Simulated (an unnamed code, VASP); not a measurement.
Sc2InAs3: VASP beside the unnamed code

File INCAR:

```
  ALGO = Normal
  EDIFF = 1E-7
  EDIFFG = -0.04
  ENCUT = 600
  GGA = PE
  IBRION = 2
  ISIF = 3
  ISMEAR = 0
  LASPH = T
  LCHARG = F
  LREAL = F
  LWAVE = F
  NELM = 80
  NSW = 90
  PREC = Accurate
  SIGMA = 0.1
```

File KPOINTS:

```
k-points
0
Gamma
  3 3 2
```

POSCAR

```
Sc2InAs3
1.0
    6.2273715600      0.0000000000      0.0000000000
   -3.1136857800      5.3930619700      0.0000000000
    0.0000000000      0.0000000000      7.8116427100
Sc In As
4 2 6
Direct
    0.3333333300      0.6666666700      0.0000000000
    0.6666666700      0.3333333300      0.5000000000
    0.6666666700      0.3333333300      0.0000000000
    0.3333333300      0.6666666700      0.5000000000
    0.0000000000      0.0000000000      0.0000000000
    0.0000000000      0.0000000000      0.5000000000
    0.4799999900      0.9900000100      0.2500000000
    0.4899999800      0.4799999900      0.7500000000
    0.0099999900      0.4899999800      0.2500000000
    0.5200000100      0.0099999900      0.7500000000
    0.5100000200      0.5200000100      0.2500000000
    0.9900000100      0.5100000200      0.7500000000
```

Input for the unnamed code:

```yaml
crystal:
  lattice:
    - [6.22737156, 0.0, 0.0]
    - [-3.11368578, 5.39306197, 0.0]
    - [0.0, 0.0, 7.81164271]
  atoms:
    - { symbol: Sc, position: [0.33333333, 0.66666667, 0.0] }
    - { symbol: Sc, position: [0.66666667, 0.33333333, 0.5] }
    - { symbol: Sc, position: [0.66666667, 0.33333333, 0.0] }
    - { symbol: Sc, position: [0.33333333, 0.66666667, 0.5] }
    - { symbol: In, position: [0.0, 0.0, 0.0] }
    - { symbol: In, position: [0.0, 0.0, 0.5] }
    - { symbol: As, position: [0.47999999, 0.99000001, 0.25] }
    - { symbol: As, position: [0.48999998, 0.47999999, 0.75] }
    - { symbol: As, position: [0.00999999, 0.48999998, 0.25] }
    - { symbol: As, position: [0.52000001, 0.00999999, 0.75] }
    - { symbol: As, position: [0.51000002, 0.52000001, 0.25] }
    - { symbol: As, position: [0.99000001, 0.51000002, 0.75] }
basis:
  ecutwfc: 420
kpoints:
  mp_grid: { grid: [3, 3, 2] }
hamiltonian:
  xc: pbe
scf:
  occupations: { method: gaussian, width: 0.1 }
  lower_state_search: "off"
output:
  forces: true
  stress: true
  eigenvalues: true
relax:
  adjacent_minimum: "off"
  f_tol: 0.04
  max_steps: 70
  cell: { stress_tol: 0.4 }
```

Change from the starting cell: species swapped into the LaSi2Ru3 type (P6_3/m, No. 176).

Alike in both runs: task relaxation of cell and atoms; functional PBE; k mesh 3 × 3 × 2; occupations gaussian, width 0.1 eV; no spin polarisation.

```csv
,VASP,unnamed code
version,VASP 6.6.1,unnamed code
potentials or method,"VASP PAW PBE potentials, release 64 (Sc_sv, In_d, As)","scalar-relativistic, plane waves, PAW"
plane-wave cutoff (eV),600,420
valence electrons in the cell,100,160
```

|  | VASP | unnamed code | unnamed code less VASP |
| --- | --- | --- | --- |
| gap on the k mesh at the Fermi level, each at its own relaxed structure (eV) | none | none | - |
| relaxed volume (Å³/atom) | 23.28 | 22.27 | -1.010 |
| relaxed length of the cell vector where the two differ most in proportion (Å) | 7.885 | 6.718 | -1.1668 |

A gap of «none» marks a metal or a gap that the smearing closes. VASP's potentials hold 100 valence electrons a cell and the unnamed code's 160, so a difference there can come from the potentials and not from the codes.

The k mesh is coarse, so the values compare programs but aren't converged.

How long it took:

|  | VASP | unnamed code |
| --- | --- | --- |
| wall time | not given | 136 s |
| run on | 1 core | 1 thread |
| processor | Intel Xeon Platinum 8488C (Sapphire Rapids) | Arm Neoverse V2 |
| launch command | `mpirun -np 1 vasp_std > vasp.out` | `dft run input.yaml --threads 1 --pin off --max-ram 2560MiB --backend cpu --events-out ev --progress --plain --runs-dir out` |

Each run was timed once on a host shared with other jobs, which can slow it. The unnamed code's time covers its whole relaxation, of 14 steps. The unnamed code was a development build. These times show the scale of the cost.
